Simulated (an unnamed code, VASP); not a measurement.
One calculation of As, two programs

Contents of POSCAR:

```
As
1.0
    1.7950784285      1.0363890139      5.0542643309
   -1.7950784285      1.0363890139      5.0542643309
    0.0000000000     -2.0727780278      5.0542643309
As
2
Direct
    0.7883402482      0.7883402482      0.7883402482
    0.2116597518      0.2116597518      0.2116597518
```

INCAR.step1

```
PREC = Accurate
ENCUT = 520
ISMEAR = 1
SIGMA = 1.0
LREAL = False
LASPH = True
NELM = 60
NBANDS = 12
GGA = PE
ALGO = Normal
EDIFF = 1E-4
LWAVE = True
LCHARG = False
```

Contents of INCAR.step2:

```
PREC = Accurate
ENCUT = 520
EDIFF = 1E-7
ISMEAR = 1
SIGMA = 1.0
LREAL = False
LASPH = True
NELM = 60
ALGO = Normal
ISIF = 2
LWAVE = False
LCHARG = False
METAGGA = R2SCAN
LMIXTAU = True
NBANDS = 12
ISTART = 1
```

KPOINTS

```
regular mesh
0
Gamma
  10 10 10
```

Input for the unnamed code:

```yaml
crystal:
  lattice:
    - [1.7950784285, 1.0363890139, 5.0542643309]
    - [-1.7950784285, 1.0363890139, 5.0542643309]
    - [0.0, -2.0727780278, 5.0542643309]
  atoms:
    - { symbol: As, position: [0.7883402482, 0.7883402482, 0.7883402482] }
    - { symbol: As, position: [0.2116597518, 0.2116597518, 0.2116597518] }
hamiltonian:
  xc: r2scan
  pseudopotentials:
    kind: paw
    paw:
      As: "pseudopotentials/As.paw"
basis:
  ecutwfc: 500
  fft_grid_basis: typed
kpoints:
  mp_grid: { grid: [10, 10, 10], shift: [0, 0, 0] }
magnetization:
  spin_polarized: false
scf:
  occupations: { method: methfessel_paxton, width: 1.0 }
  lower_state_search: "off"
output:
  stress: true
```

Alike in both runs: task single point; functional r2SCAN; k mesh 10 × 10 × 10; occupations methfessel-paxton of order 1, width 1 eV; no spin polarisation.

```csv
,VASP,unnamed code
version,VASP 6.6.1,unnamed code
potentials or method,"VASP PAW PBE potentials, release 64 (As)","plane waves (500 eV) with PAW, scalar-relativistic"
plane-wave cutoff (eV),520,500
valence electrons in the cell,10,30
```

|  | VASP | unnamed code | unnamed code less VASP |
| --- | --- | --- | --- |
| pressure (GPa) | 0.0 | -0.1 | -0.13 |
| traceless stress, the component that is largest in VASP (GPa) | 0.07 | -0.02 | -0.088 |

VASP's potentials were made for PBE, not for r2SCAN. VASP's potentials hold 10 valence electrons a cell and the unnamed code's 30, so a difference there can come from the potentials and not from the codes.

Time and hardware:

|  | unnamed code | VASP |
| --- | --- | --- |
| wall time | 8.2 s | not given |
| run on | 2 threads | 1 core |
| processor | Arm Neoverse V1 | Intel Xeon 8259CL |
| launch command | `dft run input.yaml --threads 2 --pin off --max-ram 5120MiB --backend cpu --events-out ev --progress --plain --runs-dir out` | `mpirun -np 1 vasp_std > vasp.out` |

Each run was timed once on a host shared with other jobs, which can slow it. A run may also have computed things that aren't shown. The unnamed code was a development build.
